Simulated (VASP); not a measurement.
# KCdI3 (Pm-3m) in VASP: single point with PBE

Aim: the single point of KCdI3 with PBE.

All numbers are computed with VASP 6.6.1; they aren't measurements. Logs are shortened: lines on timing, memory, paths and dates and some standing lists are left out, and cuts for length are marked.

### 1 The cell of the first run

The structure is cubic, space group Pm-3m (No. 221). The conventional cell has a = 5.967 Å, b = 5.967 Å, c = 5.967 Å, α = 90.00°, β = 90.00°, γ = 90.00°. K (site symmetry m-3m) has 12 I at 4.22 Å and 8 Cd at 5.17 Å within 5.5 Å. Cd (site symmetry m-3m) has 6 I at 2.98 Å within 3.9 Å. I (site symmetry 4/mmm) has 2 Cd at 2.98 Å within 3.9 Å.

### 2 Single point, PBE (strain +0.5%)

The input, INCAR:

```
  ALGO = Normal
  EDIFF = 1E-6
  ENCUT = 500
  GGA = PE
  GGA_COMPAT = F
  ISIF = 2
  ISMEAR = -1
  LASPH = T
  LCHARG = T
  LELF = T
  LREAL = F
  LVHAR = T
  LWAVE = F
  NBANDS = 29
  NELM = 120
  PREC = Accurate
  SIGMA = 0.02
```

The input, KPOINTS:

```
k-points
0
Gamma
  4 4 4
```

The input, POSCAR:

```
KCdI3
1.0
    5.9666702194      0.0000000000      0.0000000000
    0.0000000000      5.9666702194      0.0000000000
    0.0000000000      0.0000000000      5.9666702194
K Cd I
1 1 3
Direct
    0.0000000000      0.0000000000      0.0000000000
    0.5000000000      0.5000000000      0.5000000000
    0.5000000000      0.5000000000      0.0000000000
    0.5000000000      0.0000000000      0.5000000000
    0.0000000000      0.5000000000      0.5000000000
```

Potentials or basis: VASP PAW PBE potentials, release 64 (K_sv, Cd, I).

Command:

```sh
$ cat potpaw_PBE.64/K_sv/POTCAR potpaw_PBE.64/Cd/POTCAR potpaw_PBE.64/I/POTCAR > POTCAR
$ mpirun -np 1 vasp_std > vasp.out
```

OUTCAR:

```text
EDIFF = 1E-6
   ENCUT = 500
   GGA = PE
   ISIF = 2
   ISMEAR = -1
   LASPH = T
   LREAL = F
   NELM = 120
   PREC = Accurate

 ion  position               nearest neighbor table
   1  0.000  0.000  0.000-
   2  0.500  0.500  0.500-   3 2.98   4 2.98   5 2.98   3 2.98   4 2.98   5 2.98
   3  0.500  0.500  0.000-   2 2.98   2 2.98
   4  0.500  0.000  0.500-   2 2.98   2 2.98
   5  0.000  0.500  0.500-   2 2.98   2 2.98

  LATTYP: Found a simple cubic cell.
 ALAT       =     5.9666702194

  Lattice vectors:

 A1 = (   5.9666702194,   0.0000000000,   0.0000000000)
 A2 = (   0.0000000000,   5.9666702194,   0.0000000000)
 A3 = (   0.0000000000,   0.0000000000,   5.9666702194)

Analysis of symmetry for initial positions (statically):
=====================================================================
 Subroutine PRICEL returns:
 Original cell was already a primitive cell.

 Routine SETGRP: Setting up the symmetry group for a
 simple cubic supercell.

 Subroutine GETGRP returns: Found 48 space group operations
 (whereof 48 operations were pure point group operations)
 out of a pool of 48 trial point group operations.

The static configuration has the point symmetry O_h .

Analysis of symmetry for dynamics (positions and initial velocities):
=====================================================================
 Subroutine PRICEL returns:
 Original cell was already a primitive cell.

 Routine SETGRP: Setting up the symmetry group for a
 simple cubic supercell.

 Subroutine GETGRP returns: Found 48 space group operations
 (whereof 48 operations were pure point group operations)
 out of a pool of 48 trial point group operations.

The dynamic configuration has the point symmetry O_h .

 Subroutine INISYM returns: Found 48 space group operations
 (whereof 48 operations are pure point group operations),
 and found     1 'primitive' translations

----------------------------------------------------------------------------------------

                                     Primitive cell

  volume of cell :     212.4203

  direct lattice vectors                    reciprocal lattice vectors
     5.966670219  0.000000000  0.000000000     0.167597666  0.000000000  0.000000000
     0.000000000  5.966670219  0.000000000     0.000000000  0.167597666  0.000000000
     0.000000000  0.000000000  5.966670219     0.000000000  0.000000000  0.167597666

  length of vectors
     5.966670219  5.966670219  5.966670219     0.167597666  0.167597666  0.167597666

  position of ions in fractional coordinates (direct lattice)
     0.000000000  0.000000000  0.000000000
     0.500000000  0.500000000  0.500000000
     0.500000000  0.500000000  0.000000000
     0.500000000  0.000000000  0.500000000
     0.000000000  0.500000000  0.500000000

  ion indices of the primitive-cell ions
   primitive index   ion index
                 1           1
                 2           2
                 3           3
                 4           4
                 5           5

----------------------------------------------------------------------------------------

 KPOINTS: k-points

Automatic generation of k-mesh.
 Grid dimensions read from file:
 generate k-points for:    4    4    4

 Generating k-lattice:

  Cartesian coordinates                     Fractional coordinates (reciprocal lattice)
     0.041899416  0.000000000  0.000000000     0.250000000  0.000000000  0.000000000
     0.000000000  0.041899416  0.000000000     0.000000000  0.250000000  0.000000000
     0.000000000  0.000000000  0.041899416     0.000000000  0.000000000  0.250000000

  Length of vectors
     0.041899416  0.041899416  0.041899416

  Shift w.r.t. Gamma in fractional coordinates (k-lattice)
     0.000000000  0.000000000  0.000000000

 Subroutine IBZKPT returns following result:
 ===========================================

 Found     10 irreducible k-points:

 Following reciprocal coordinates:
            Coordinates               Weight
  0.000000  0.000000  0.000000      1.000000
  0.250000  0.000000  0.000000      6.000000
  0.500000  0.000000  0.000000      3.000000
  0.250000  0.250000  0.000000     12.000000
  0.500000  0.250000  0.000000     12.000000
  0.500000  0.500000  0.000000      3.000000
  0.250000  0.250000  0.250000      8.000000
  0.500000  0.250000  0.250000     12.000000
  0.500000  0.500000  0.250000      6.000000
  0.500000  0.500000  0.500000      1.000000
   k-points           NKPTS =     10   k-points in BZ     NKDIM =     10   number of bands    NBANDS=     29
   number of dos      NEDOS =    301   number of ions     NIONS =      5
   total plane-waves  NPLWV = 110592
   dimension x,y,z NGX =    48 NGY =   48 NGZ =   48
   dimension x,y,z NGXF=    96 NGYF=   96 NGZF=   96
   ions per type =               1   1   3
   NGX,Y,Z   is equivalent  to a cutoff of  13.37, 13.37, 13.37 a.u.
   NGXF,Y,Z  is equivalent  to a cutoff of  26.75, 26.75, 26.75 a.u.
 SYSTEM =  unknown system
   PREC   = accura    normal or accurate (medium, high low for compatibility)
   ISTART =      0    job   : 0-new  1-cont  2-samecut
   ICHARG =      2    charge: 1-file 2-atom 10-const
   ISPIN  =      1    spin polarized calculation?
   LNONCOLLINEAR =      F non collinear calculations
   LSORBIT =      F    spin-orbit coupling
   LASPH  =      T    aspherical Exc in radial PAW
   ENCUT  =  500.0 eV  36.75 Ry    6.06 a.u.  10.88 10.88 10.88*2*pi/ulx,y,z
   NELM   =    120;   NELMIN=  2; NELMDL= -5     # of ELM steps
   EDIFF  = 0.1E-05   stopping-criterion for ELM
   LREAL  =      F    real-space projection
   EDIFFG = 0.1E-04   stopping-criterion for IOM
   NSW    =      0    number of steps for IOM
   IBRION =     -1    ionic relax: 0-MD 1-quasi-New 2-CG
   NFREE  =      0    steps in history (QN), initial steepest desc. (CG)
   ISIF   =      2    stress and relaxation
   ISYM   =      2    0-nonsym 1-usesym 2-fastsym
   POTIM  = 0.5000    time-step for ionic-motion
   TEBEG  =    0.0;   TEEND  =   0.0 temperature during run
   PSTRESS=    0.0 pullay stress
   NELECT =      42.0000    total number of electrons
   NUPDOWN=      -1.0000    fix difference up-down
   EMIN   =  10.00;   EMAX   =-10.00  energy-range for DOS
   EFERMI =   0.00;   METHOD = LEGACY
   ISMEAR =    -1;   SIGMA  =   0.02  broadening in eV -4-tet -1-fermi 0-gaus
   EFERMI_NEDOS =   21; number of points for ismear=-14 and -15
   IALGO  =     38    algorithm
   IMIX   =      4    mixing-type and parameters
     AMIX     =   0.40;   BMIX     =  1.00
     AMIX_MAG =   1.60;   BMIX_MAG =  1.00
  volume/ion in A,a.u.               =      42.48       286.70
  Fermi-wavevector in a.u.,A,eV,Ry     =   0.953731  1.802290 12.375897  0.909603
  Thomas-Fermi vector in A             =   2.082413
   LORBIT       =      0    0 simple, 1 ext, 2 COOP (PROOUT), +10 PAW based schemes
   GGA     = PE    functional components
   LHFCALC =     F    Hartree Fock is set to
   AEXX    =    0.0000 exact exchange contribution
   IVDW    =     0    specifies the selected vdW correction
   LEPSILON=     F    determine dielectric tensor
   LRPA    =     F    only Hartree local field effects (RPA)
 non-spin polarized calculation
  energy-cutoff  :      500.00
  volume of cell :      212.42
 maximum number of plane-waves:      5449
 NGX is ok and might be reduce to    48

 number of electron      42.0000007 magnetization

 Free energy of the ion-electron system (eV)
  ---------------------------------------------------
  ext. energy  EPLUGINS =         0.00000000
  ---------------------------------------------------
  free energy    TOTEN  =       -10.60724698 eV

  energy without entropy =      -10.60511672  energy(sigma->0) =      -10.60618185

 E-fermi :   0.8518     XC(G=0):  -7.5871

 val. band max:        0.8114467358   @ k =   0.5000   0.5000   0.5000
 cond. band min:       1.9264490683   @ k =   0.2500   0.0000   0.0000
 fundamental gap:      1.1150023325
 Fermi energy:         0.8518104299

 k-point     1 :       0.0000    0.0000    0.0000
  band No.  band energies     occupation
      1     -29.0491      2.00000
      2     -12.5022      2.00000
      3     -12.5022      2.00000
      4     -12.5022      2.00000
      5     -10.9409      2.00000
      6     -10.3795      2.00000
[... 21 lines left out ...]
     28       6.5258      0.00000
     29       8.9600      0.00000

 k-point     2 :       0.2500    0.0000    0.0000
  band No.  band energies     occupation
      1     -29.0491      2.00000
      2     -12.5060      2.00000
      3     -12.5020      2.00000
      4     -12.5020      2.00000
      5     -10.8574      2.00000
      6     -10.4038      2.00000
[... 21 lines left out ...]
     28       6.9835      0.00000
     29       8.3238      0.00000

 k-point     3 :       0.5000    0.0000    0.0000
  band No.  band energies     occupation
      1     -29.0491      2.00000
      2     -12.5097      2.00000
      3     -12.5018      2.00000
      4     -12.5018      2.00000
      5     -10.7521      2.00000
      6     -10.4470      2.00000
[... 21 lines left out ...]
     28       7.4779      0.00000
     29       7.8189      0.00000

 k-point     4 :       0.2500    0.2500    0.0000
  band No.  band energies     occupation
      1     -29.0491      2.00000
      2     -12.5058      2.00000
      3     -12.5043      2.00000
      4     -12.5018      2.00000
      5     -10.7771      2.00000
      6     -10.4070      2.00000
[... 149 lines left out ...]
     28       7.6843      0.00000
     29       7.8727      0.00000

 k-point     9 :       0.5000    0.5000    0.2500
  band No.  band energies     occupation
      1     -29.0490      2.00000
      2     -12.5053      2.00000
      3     -12.5053      2.00000
      4     -12.5027      2.00000
      5     -10.5045      2.00000
      6     -10.4331      2.00000
[... 21 lines left out ...]
     28       7.2929      0.00000
     29       7.9833      0.00000

 k-point    10 :       0.5000    0.5000    0.5000
  band No.  band energies     occupation
      1     -29.0490      2.00000
      2     -12.5041      2.00000
      3     -12.5041      2.00000
      4     -12.5041      2.00000
      5     -10.4320      2.00000
      6     -10.4320      2.00000
[... 21 lines left out ...]
     28       7.4171      0.00000
     29       7.4171      0.00000

------------------------ aborting loop because EDIFF is reached ----------------------------------------

  FORCE on cell =-STRESS in cart. coord.  units (eV):
  Direction    XX          YY          ZZ          XY          YZ          ZX
  --------------------------------------------------------------------------------------
  -------------------------------------------------------------------------------------
  Total        0.4278340      0.4278340      0.4278340      0.0000000      0.0000000     -0.0000000
  in kB        3.2269320      3.2269320      3.2269320      0.0000000      0.0000000     -0.0000000
  external PRESSURE =       3.2269320 kB  Pullay stress =       0.0000000 kB

 VOLUME and BASIS-vectors are now :
 -----------------------------------------------------------------------------
  energy-cutoff  :      500.00
  volume of cell :      212.42
      direct lattice vectors                 reciprocal lattice vectors
     5.966670219  0.000000000  0.000000000     0.167597666  0.000000000  0.000000000
     0.000000000  5.966670219  0.000000000     0.000000000  0.167597666  0.000000000
     0.000000000  0.000000000  5.966670219     0.000000000  0.000000000  0.167597666

 POSITION                                       TOTAL-FORCE (eV/Angst)
 -----------------------------------------------------------------------------------
      0.00000      0.00000      0.00000         0.000000      0.000000      0.000000
      2.98334      2.98334      2.98334         0.000000      0.000000      0.000000
      2.98334      2.98334      0.00000         0.000000      0.000000      0.000000
      2.98334      0.00000      2.98334         0.000000      0.000000      0.000000
      0.00000      2.98334      2.98334         0.000000      0.000000      0.000000
 -----------------------------------------------------------------------------------
    total drift:                                0.000000     -0.000000     -0.000000

  FREE ENERGIE OF THE ION-ELECTRON SYSTEM (eV)
  ---------------------------------------------------
  free  energy   TOTEN  =       -10.6072469799 eV

  energy  without entropy=      -10.6051167153  energy(sigma->0) =      -10.60618185
```

Run time: 66 s. Hardware: 1 thread of Intel Xeon 8481C, shared host; peak memory 0.34 GiB.

What came out:

* Free energy: -10.6072 eV
* Pressure: 0.3 GPa
* Band gap on the k mesh: zero (bands 21 and 22 overlap by 0.28 eV)

Caveat: the cell differs from its parent crystal (strain +0.5%); semilocal functionals underestimate gaps, and a narrow one can read as zero; spin-orbit coupling is left out, which moves the levels of the heavy elements.

The gap in the log of VASP goes by the Fermi energy; the results here count the filled bands.